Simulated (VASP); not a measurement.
# Cl in VASP: notebook

Cl is run at these levels: r2SCAN+D3(BJ); tasks: single point.

All numbers are computed with VASP 6.6.1; they aren't measurements. Logs are shortened: lines on timing, memory, paths and dates and some standing lists are left out, and cuts for length are marked.

**1. The cell of the first run**

The cell holds a disordered packing, 24 atoms: a = 8.606 Å, b = 8.606 Å, c = 8.606 Å, α = 90.00°, β = 90.00°, γ = 90.00°.

**2. Single point, r2SCAN+D3(BJ)**

POSCAR

```
Cl
1.0
    8.6059890000      0.0000000000      0.0000000000
    0.0000000000      8.6059890000      0.0000000000
    0.0000000000      0.0000000000      8.6059890000
Cl
24
Direct
    0.6249020304      0.4451318727      0.8827689647
    0.4024522922      0.4668609267      0.9328852268
    0.6466310845      1.0291089147      0.1638277716
    0.4892639300      0.9435754566      0.3056708532
    0.8687787075      0.5696498101      0.3414250239
    0.7481301684      0.5539630599      0.1425054111
   -0.1455962818      0.2212761369      0.1416339249
   -0.0173483838      0.2801769791     -0.0354520555
    0.9992343704     -0.0952476235      0.5099355809
    0.8758784144      0.0702882609      0.5962243270
    0.5829777379      0.4200214525      0.4463984325
    0.4397867578      0.3536839287      0.2744832697
    0.2685106848      0.1025564871      0.7887298020
    0.3552293641      0.1223915113      1.0047654023
    0.4859522828      0.7953298569      0.8890669045
    0.6606562012      0.9297013975      0.7829315143
   -0.0087613405      0.4789106749      0.6746232188
   -0.1099350696      0.6348718317      0.8189180814
    0.1613876104      0.6939121117      0.0677435214
   -0.0000232396      0.8439123034      0.1786197961
    0.3202653408      0.6213928463      0.6229847610
    0.3048226067      0.6845814002      0.3904141639
    0.2557521280      0.2052407922      0.5304561742
    0.0897282114      0.2269698462      0.3537536476
```

INCAR.step1

```
PREC     = Accurate       # precision mode
ENCUT    = 440            # plane-wave cutoff, eV
ISMEAR   = -1             # smearing method
SIGMA    = 0.05           # smearing width, eV
LREAL    = F              # projectors in reciprocal space
LASPH    = T              # aspherical terms in the spheres
NELM     = 120            # most SCF steps
NBANDS   = 102            # bands
GGA      = PE             # functional
ALGO     = Normal         # electronic algorithm
EDIFF    = 1E-5           # SCF threshold, eV
LWAVE    = T              # write WAVECAR
LCHARG   = F              # write CHGCAR
GGA_COMPAT= F
```

INCAR.step2

```
PREC     = Accurate       # precision mode
ENCUT    = 440            # plane-wave cutoff, eV
EDIFF    = 1E-6           # SCF threshold, eV
ISMEAR   = -1             # smearing method
SIGMA    = 0.05           # smearing width, eV
LREAL    = F              # projectors in reciprocal space
LASPH    = T              # aspherical terms in the spheres
NELM     = 120            # most SCF steps
ALGO     = Normal         # electronic algorithm
ISIF     = 2              # what is computed and relaxed
LWAVE    = F              # write WAVECAR
LCHARG   = F              # write CHGCAR
METAGGA  = R2SCAN         # meta-GGA
LMIXTAU  = T            
IVDW     = 12             # dispersion correction
VDW_S6   = 1.0          
VDW_S8   = 0.78981345   
VDW_A1   = 0.49484001   
VDW_A2   = 5.73083694   
NBANDS   = 102            # bands
ISTART   = 1            
GGA_COMPAT= F
```

KPOINTS

```
regular mesh
0
Gamma
  1 1 1
```

Potentials or basis: VASP PAW PBE potentials, release 64 (Cl).

Run with:

```sh
> cat potpaw_PBE.64/Cl/POTCAR > POTCAR
> cp INCAR.step1 INCAR
> mpirun -np 1 vasp_gam > vasp.out
> cp INCAR.step2 INCAR
> mpirun -np 1 vasp_gam > vasp.out
```

OUTCAR:

```text
PREC = Accurate
   ENCUT = 440
   EDIFF = 1E-6
   ISMEAR = -1
   LREAL = F
   LASPH = T
   NELM = 120
   ISIF = 2
   METAGGA = R2SCAN
   IVDW = 12
   ISTART = 1
 IVDW          = 12

 ion  position               nearest neighbor table
   1  0.625  0.445  0.883-   2 1.97   6 2.65
   2  0.402  0.467  0.933-   1 1.97
   3  0.647  0.029  0.164-   4 1.97   7 2.44
   4  0.489  0.944  0.306-   3 1.97
   5  0.869  0.570  0.341-   6 2.01
   6  0.748  0.554  0.143-   5 2.01   1 2.65
   7  0.854  0.221  0.142-   8 1.95   3 2.44
   8  0.983  0.280  0.965-   7 1.95
   9  0.999  0.905  0.510-  10 1.93
  10  0.876  0.070  0.596-   9 1.93
  11  0.583  0.420  0.446-  12 2.01
  12  0.440  0.354  0.274-  11 2.01
  13  0.269  0.103  0.789-  14 2.01  23 2.39
  14  0.355  0.122  0.005-  13 2.01
  15  0.486  0.795  0.889-  16 2.11
  16  0.661  0.930  0.783-  15 2.11
  17  0.991  0.479  0.675-  18 2.03
  18  0.890  0.635  0.819-  17 2.03
  19  0.161  0.694  0.068-  20 2.12
  20  1.000  0.844  0.179-  19 2.12
  21  0.320  0.621  0.623-  22 2.08
  22  0.305  0.685  0.390-  21 2.08
  23  0.256  0.205  0.530-  24 2.09  13 2.39
  24  0.090  0.227  0.354-  23 2.09

  LATTYP: Found a simple cubic cell.
 ALAT       =     8.6059890000

  Lattice vectors:

 A1 = (   8.6059890000,   0.0000000000,   0.0000000000)
 A2 = (   0.0000000000,   8.6059890000,   0.0000000000)
 A3 = (   0.0000000000,   0.0000000000,   8.6059890000)

Analysis of symmetry for initial positions (statically):
=====================================================================
 Subroutine PRICEL returns:
 Original cell was already a primitive cell.

 Routine SETGRP: Setting up the symmetry group for a
 simple cubic supercell.

 Subroutine GETGRP returns: Found  1 space group operations
 (whereof  1 operations were pure point group operations)
 out of a pool of 48 trial point group operations.

The static configuration has the point symmetry C_1 .

Analysis of symmetry for dynamics (positions and initial velocities):
=====================================================================
 Subroutine PRICEL returns:
 Original cell was already a primitive cell.

 Routine SETGRP: Setting up the symmetry group for a
 simple cubic supercell.

 Subroutine GETGRP returns: Found  1 space group operations
[... 124 lines left out ...]
   LREAL  =      F    real-space projection
   EDIFFG = 0.1E-04   stopping-criterion for IOM
   NSW    =      0    number of steps for IOM
   IBRION =     -1    ionic relax: 0-MD 1-quasi-New 2-CG
   NFREE  =      0    steps in history (QN), initial steepest desc. (CG)
   ISIF   =      2    stress and relaxation
   ISYM   =      2    0-nonsym 1-usesym 2-fastsym
   POTIM  = 0.5000    time-step for ionic-motion
   TEBEG  =    0.0;   TEEND  =   0.0 temperature during run
   PSTRESS=    0.0 pullay stress
   NELECT =     168.0000    total number of electrons
   NUPDOWN=      -1.0000    fix difference up-down
   EMIN   =  10.00;   EMAX   =-10.00  energy-range for DOS
   EFERMI =   0.00;   METHOD = LEGACY
   ISMEAR =    -1;   SIGMA  =   0.05  broadening in eV -4-tet -1-fermi 0-gaus
   EFERMI_NEDOS =   21; number of points for ismear=-14 and -15
   IALGO  =     38    algorithm
   IMIX   =      4    mixing-type and parameters
     AMIX     =   0.40;   BMIX     =  1.00
     AMIX_MAG =   1.60;   BMIX_MAG =  1.00
  volume/ion in A,a.u.               =      26.56       179.22
  Fermi-wavevector in a.u.,A,eV,Ry     =   1.049648  1.983548 14.990376  1.101762
  Thomas-Fermi vector in A             =   2.184619
   LORBIT       =      0    0 simple, 1 ext, 2 COOP (PROOUT), +10 PAW based schemes
   METAGGA = R2SCAN    functional components
   LHFCALC =     F    Hartree Fock is set to
   AEXX    =    0.0000 exact exchange contribution
   IVDW    =    12    specifies the selected vdW correction
   LEPSILON=     F    determine dielectric tensor
   LRPA    =     F    only Hartree local field effects (RPA)
 non-spin polarized calculation
  energy-cutoff  :      440.00
  volume of cell :      637.39
 maximum number of plane-waves:      6651
 NGX is ok and might be reduce to    60

 number of electron     168.0000010 magnetization

 Free energy of the ion-electron system (eV)
  ---------------------------------------------------
  ext. energy  EPLUGINS =         0.00000000
  ---------------------------------------------------
  free energy    TOTEN  =      -142.59299212 eV

  energy without entropy =     -142.59298932  energy(sigma->0) =     -142.59299072

 E-fermi :   1.0038     XC(G=0):  -8.4817

 val. band max:        0.3039660618   @ k =   0.0000   0.0000   0.0000
 cond. band min:       1.6982011059   @ k =   0.0000   0.0000   0.0000
 fundamental gap:      1.3942350441
 Fermi energy:         1.0037534145

 k-point     1 :       0.0000    0.0000    0.0000
  band No.  band energies     occupation
      1     -18.5393      2.00000
      2     -18.4736      2.00000
      3     -18.3718      2.00000
      4     -17.7157      2.00000
      5     -17.6439      2.00000
      6     -17.5099      2.00000
[... 88 lines left out ...]
     95       3.7738      0.00000
     96       3.9333      0.00000
 [bands above 96 left out]

------------------------ aborting loop because EDIFF is reached ----------------------------------------

 Edisp (eV)   -1.95719

 E8    (eV) :    -0.4903

  FORCE on cell =-STRESS in cart. coord.  units (eV):
  Direction    XX          YY          ZZ          XY          YZ          ZX
  --------------------------------------------------------------------------------------
  -------------------------------------------------------------------------------------
  Total      12.67136    13.61165    11.25181     6.70977    -5.99255    -3.38911
  in kB      31.85162    34.21520    28.28334    16.86613   -15.06328    -8.51909
  external pressure =       31.45 kB  Pullay stress =        0.00 kB

 VOLUME and BASIS-vectors are now :
 -----------------------------------------------------------------------------
  energy-cutoff  :      440.00
  volume of cell :      637.39
      direct lattice vectors                 reciprocal lattice vectors
     8.605989000  0.000000000  0.000000000     0.116198150  0.000000000  0.000000000
     0.000000000  8.605989000  0.000000000     0.000000000  0.116198150  0.000000000
     0.000000000  0.000000000  8.605989000     0.000000000  0.000000000  0.116198150

 POSITION                                       TOTAL-FORCE (eV/Angst)
 -----------------------------------------------------------------------------------
      5.37790      3.83080      7.59710        -0.631634     -0.291067     -0.406785
      3.46350      4.01780      8.02840        -0.525471     -0.100899     -0.330003
      5.56490      0.25051      1.40990         0.290768     -0.314405      0.592341
      4.21060      8.12040      2.63060        -0.454475     -0.562888      0.349347
      7.47670      4.90240      2.93830         0.170993     -0.026555      0.058946
      6.43840      4.76740      1.22640         0.210739      0.646541      0.836374
[... 16 lines left out ...]
      2.20100      1.76630      4.56510        -0.928401      0.271756     -0.892885
      0.77220      1.95330      3.04440         0.820275      0.134113      0.290483
 -----------------------------------------------------------------------------------
    total drift:                               -0.001749     -0.001226     -0.005834

  FREE ENERGIE OF THE ION-ELECTRON SYSTEM (eV)
  ---------------------------------------------------
  free  energy   TOTEN  =      -144.5501813168 eV

  energy  without entropy=     -144.5501785135  energy(sigma->0) =     -144.55017992
```

OUTCAR.step1:

```text
PREC = Accurate
   ENCUT = 440
   ISMEAR = -1
   LREAL = F
   LASPH = T
[... 365 lines left out ...]
      7.47670      4.90240      2.93830         0.240418      0.007815      0.282077
      6.43840      4.76740      1.22640         0.072980      0.561498      0.560895
[... 16 lines left out ...]
      2.20100      1.76630      4.56510        -0.681613      0.221152     -0.641981
      0.77220      1.95330      3.04440         0.569583      0.129878      0.127424
 -----------------------------------------------------------------------------------
    total drift:                                0.001397      0.001612     -0.001241

  FREE ENERGIE OF THE ION-ELECTRON SYSTEM (eV)
  ---------------------------------------------------
  free  energy   TOTEN  =       -39.0989250525 eV

  energy  without entropy=      -39.0988966221  energy(sigma->0) =      -39.09891084
```

OSZICAR.step1:

```text
N       E                     dE             d eps       ncg     rms          rms(c)
DAV:   1     0.164530277549E+04    0.16453E+04   -0.77704E+04   212   0.132E+03
DAV:   2     0.128764882373E+03   -0.15165E+04   -0.14745E+04   288   0.285E+02
DAV:   3    -0.380112871252E+02   -0.16678E+03   -0.16382E+03   240   0.107E+02
DAV:   4    -0.419181845181E+02   -0.39069E+01   -0.38949E+01   216   0.199E+01
DAV:   5    -0.420366335118E+02   -0.11845E+00   -0.11838E+00   232   0.333E+00    0.443E+01
DAV:   6    -0.398424526373E+02    0.21942E+01   -0.14527E+00   224   0.435E+00    0.283E+01
DAV:   7    -0.391591691789E+02    0.68328E+00   -0.37391E+00   232   0.610E+00    0.219E+00
DAV:   8    -0.391077767322E+02    0.51392E-01   -0.47279E-01   216   0.240E+00    0.228E+00
DAV:   9    -0.391018921821E+02    0.58846E-02   -0.36372E-02   224   0.584E-01    0.120E+00
DAV:  10    -0.390989914549E+02    0.29007E-02   -0.12923E-02   232   0.339E-01    0.264E-01
DAV:  11    -0.390989082769E+02    0.83178E-04   -0.12355E-03   232   0.120E-01    0.235E-01
DAV:  12    -0.390988877054E+02    0.20571E-04   -0.56583E-04   248   0.871E-02    0.109E-01
DAV:  13    -0.390989244070E+02   -0.36702E-04   -0.23790E-04   240   0.504E-02    0.582E-02
DAV:  14    -0.390989250525E+02   -0.64553E-06   -0.19749E-05   128   0.154E-02
   1 F= -.39098925E+02 E0= -.39098911E+02  d E =-.284304E-04
```

It took 5.4 min on 1 thread of Intel Xeon (Emerald Rapids), shared host; peak memory 0.5 GiB.

What came out:

| Quantity | Value |
| --- | --- |
| Free energy | -144.5502 eV |
| Pressure | 3.1 GPa |
| Largest force | 2.367 eV/Å |
| Dispersion energy per atom | -0.082 eV |

Forces on the atoms (eV/Å):
```
Cl  -0.632 -0.291 -0.407
Cl  -0.525 -0.101 -0.330
Cl   0.291 -0.314  0.592
Cl  -0.454 -0.563  0.349
Cl   0.171 -0.027  0.059
Cl   0.211  0.647  0.836
Cl   0.188 -0.285  0.135
Cl   0.606  0.465 -0.719
Cl   0.368 -0.861  0.058
Cl  -0.684  0.851  0.696
Cl  -0.640 -0.785 -0.335
Cl   0.575  0.116  0.330
Cl   0.040  0.014  0.622
Cl  -0.318 -0.436  0.158
Cl   1.293  0.839 -0.236
Cl  -1.033 -0.594  0.386
Cl  -0.422  0.388  0.272
Cl   0.700 -0.278 -1.106
Cl  -0.809  1.197  0.744
Cl   1.598 -0.538 -1.661
Cl   0.032  0.547 -1.280
Cl  -0.448 -0.397  1.437
Cl  -0.928  0.272 -0.893
Cl   0.820  0.134  0.290
```

Stress tensor (GPa, compression positive):
```
 3.19  1.69 -0.85
 1.69  3.42 -1.51
-0.85 -1.51  2.83
```

Caveat: the k points lie up to 0.73 Å⁻¹ apart; the atoms stand as in a frame of molecular dynamics; the PAW data sets were made with another functional, which shifts forces and pressure a little.

**3. Single point, r2SCAN+D3(BJ)**

This run uses another cell than the first one, of 25.83 Å³/atom.

POSCAR

```
Cl
1.0
    8.5266200000      0.0000000000      0.0000000000
    0.0000000000      8.5266200000      0.0000000000
    0.0000000000      0.0000000000      8.5266200000
Cl
24
Direct
    0.5654995766      0.3640598502      0.7898557693
    0.3545015493      0.4106081894      0.8981519054
    0.6677792607      0.9822063139      0.2479646097
    0.5524815226      0.8955248387      0.4328092492
    0.8447661559      0.5934004330      0.3064051172
    0.7312627982      0.6446516908      0.1039450568
   -0.1622448285      0.2232654909      0.1025728835
    0.0526586150      0.2543563569     -0.0019351161
    0.9168228442     -0.0879832806      0.4794279562
    0.8914552308      0.0784718916      0.6711334620
    0.6144404231      0.3266476048      0.4246817614
    0.4994945242      0.3335671110      0.2177298859
    0.3002127455     -0.0082330396      0.8387027920
    0.3937785430      0.0657822209      1.0429572328
    0.5384431346      0.7194175418      0.9071707195
    0.6588659985      0.9069947998      0.8247699557
   -0.1143595000      0.4302056383      0.6526970828
   -0.1019864847      0.5872315173      0.8130067952
    0.1837773936      0.7290227546      0.0428774825
    0.0285576231      0.8802901971      0.1009309668
    0.3075075470      0.6748395026      0.6179822720
    0.2229136516      0.6031815655      0.4084619697
    0.2126047602      0.1798954334      0.5442250270
    0.1132805262      0.2568778719      0.3563545696
```

INCAR.step1

```
PREC = Accurate ; ENCUT = 440
ISMEAR = -1 ; SIGMA = 0.05
LREAL = False ; LASPH = True
NELM = 120 ; NBANDS = 102
GGA = PE ; ALGO = Normal
EDIFF = 1E-5 ; LWAVE = True
LCHARG = False ; GGA_COMPAT = False
```

INCAR.step2

```
PREC = Accurate ; ENCUT = 440
EDIFF = 1E-6 ; ISMEAR = -1
SIGMA = 0.05 ; LREAL = False
LASPH = True ; NELM = 120
ALGO = Normal ; ISIF = 2
LWAVE = False ; LCHARG = True
METAGGA = R2SCAN ; LMIXTAU = True
IVDW = 12 ; VDW_S6 = 1.0
VDW_S8 = 0.78981345 ; VDW_A1 = 0.49484001
VDW_A2 = 5.73083694 ; LELF = True
LVHAR = True ; NBANDS = 102
ISTART = 1 ; GGA_COMPAT = False
```

KPOINTS

```
Automatic mesh
0
Gamma
  1 1 1
```

Potentials or basis: VASP PAW PBE potentials, release 64 (Cl).

Run with:

```sh
> cat potpaw_PBE.64/Cl/POTCAR > POTCAR
> cp INCAR.step1 INCAR
> mpirun -np 1 vasp_gam > vasp.out
> cp INCAR.step2 INCAR
> mpirun -np 1 vasp_gam > vasp.out
```

Wall time 5.7 min (1 thread of Intel Xeon (Emerald Rapids), shared host); peak memory 0.51 GiB.

It converged, with:

```
Free energy                : -145.9298 eV
Pressure                   : 2.3 GPa
Largest force              : 2.185 eV/Å
Dispersion energy per atom : -0.084 eV
```

Forces on the atoms (eV/Å):
```
Cl  -0.830 -0.029  0.537
Cl   0.543 -0.072 -0.406
Cl  -0.388 -0.159  0.204
Cl  -0.239  0.022 -0.336
Cl   0.553  0.268  0.038
Cl  -0.133 -0.579  1.322
Cl   0.779  0.263 -0.681
Cl  -0.766  0.072  0.202
Cl   0.421  0.821  1.981
Cl  -0.058 -1.343 -1.383
Cl  -0.595 -0.059 -0.472
Cl   0.389  0.130  0.797
Cl  -0.101  0.766 -0.046
Cl  -0.492 -0.373 -0.672
Cl  -0.284  0.821 -0.924
Cl   0.255 -0.430 -0.111
Cl   0.079 -0.958 -1.089
Cl   0.336  0.948  0.579
Cl   0.731 -1.531  0.045
Cl  -0.808  1.041  0.357
Cl  -0.239 -0.044 -0.574
Cl   0.399  0.529  0.640
Cl   1.079 -0.101  0.928
Cl  -0.631 -0.003 -0.934
```

Stress tensor (GPa, compression positive):
```
 2.53 -0.30  0.88
-0.30  2.77 -0.68
 0.88 -0.68  1.68
```

Levels at points of the mesh, in eV from the Fermi level:
```tsv
k point	band 80	band 81	band 82	band 83	band 84	band 85	band 86	band 87	band 88	band 89
(0.00, 0.00, 0.00)	-1.08	-1.03	-0.92	-0.89	-0.74	0.75	0.81	1.41	1.56	1.65
```

Caveat: the k points lie up to 0.74 Å⁻¹ apart; the atoms stand as in a frame of molecular dynamics; the PAW data sets were made with another functional, which shifts forces and pressure a little.
